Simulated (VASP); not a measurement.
Here is a VASP 6.6.1 calculation.

The input INCAR:

```
SYSTEM = Si
ALGO = Normal
EDIFF = 1E-6
ENCUT = 500
GGA = PS
GGA_COMPAT = .FALSE.
ISIF = 2
ISMEAR = 0
LASPH = .TRUE.
LCHARG = .FALSE.
LREAL = .FALSE.
LWAVE = .FALSE.
NBANDS = 11
NELM = 120
PREC = Accurate
SIGMA = 0.01
```

Contents of KPOINTS:

```
k-points
0
G
  10 10 10
  0 0 0
```

The input POSCAR:

```
Si
1.0
    0.0000000000      2.7439987351      2.6951656508
    2.7439987351      0.0000000000      2.6951656508
    2.7439987351      2.7439987351      0.0000000000
Si
2
Direct
    0.0000000000      0.0000000000      0.0000000000
    0.2500000000      0.2500000000      0.2500000000
```

Potentials or basis: VASP PAW PBE potentials, release 64 (Si).

Launch:

```bash
$ cat potpaw_PBE.64/Si/POTCAR > POTCAR
$ mpirun -np 1 vasp_std > vasp.out
```

Task: What does it give for the band gap on the k mesh?

Result: 0.30 eV (least direct gap 2.39 eV).

Task: What does it give for the pressure?

Result: -1.0 GPa.

Stress tensor (GPa, compression positive):
```
-1.54  0.00  0.00
 0.00 -1.54  0.00
 0.00  0.00  0.10
```

Caveat: the PAW data sets were made with another functional, which shifts forces and pressure a little. A k mesh can miss the band edges.

Timing: the PBEsol single point behind this (2 atoms in its input) needed 58 s on one MPI rank of Intel Xeon 8481C. The host was shared, so the time is rough.
